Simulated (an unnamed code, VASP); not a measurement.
Ag: VASP beside the unnamed code

```
Ag
1.0
     0.00000    2.07359    2.07359
     2.07359    0.00000    2.07359
     2.07359    2.07359    0.00000
Ag
1
Cartesian
  0.0000 0.0000 0.0000
```

Alike in both runs: functional PBE; k mesh 18 × 18 × 18; occupations gaussian, width 0.1 eV; no spin polarisation.

The unnamed code relaxed the structure, and its values are those at the end. VASP's run is a single point on that final structure, the one shown.

|  | VASP | unnamed code |
| --- | --- | --- |
| version | VASP 6.6.1 | unnamed code |
| potentials or method | VASP PAW PBE potentials, release 64 (Ag) | scalar-relativistic, plane waves, PAW |
| plane-wave cutoff (eV) | 520 | 420 |
| valence electrons in the cell | 11 | 19 |

|  | VASP | unnamed code | unnamed code less VASP |
| --- | --- | --- | --- |
| gap on the k mesh at the Fermi level (eV) | none | none | - |
| pressure (GPa) | -0.1 | 0.0 | +0.12 |

A gap of «none» marks a metal or a gap that the smearing closes. VASP's potentials hold 11 valence electrons a cell and the unnamed code's 19, so a difference there can come from the potentials and not from the codes.

Cost of the runs:

- unnamed code: 12 s of wall time on 1 thread (processor not recorded), started by `dft run input.yaml --threads 1 --pin off --max-ram 2560MiB --backend cpu --events-out ev --progress --plain --runs-dir out`.

Each run was timed once on a shared host, so it is rough. The unnamed code's time covers its whole relaxation, of 5 steps. The unnamed code was a development build.
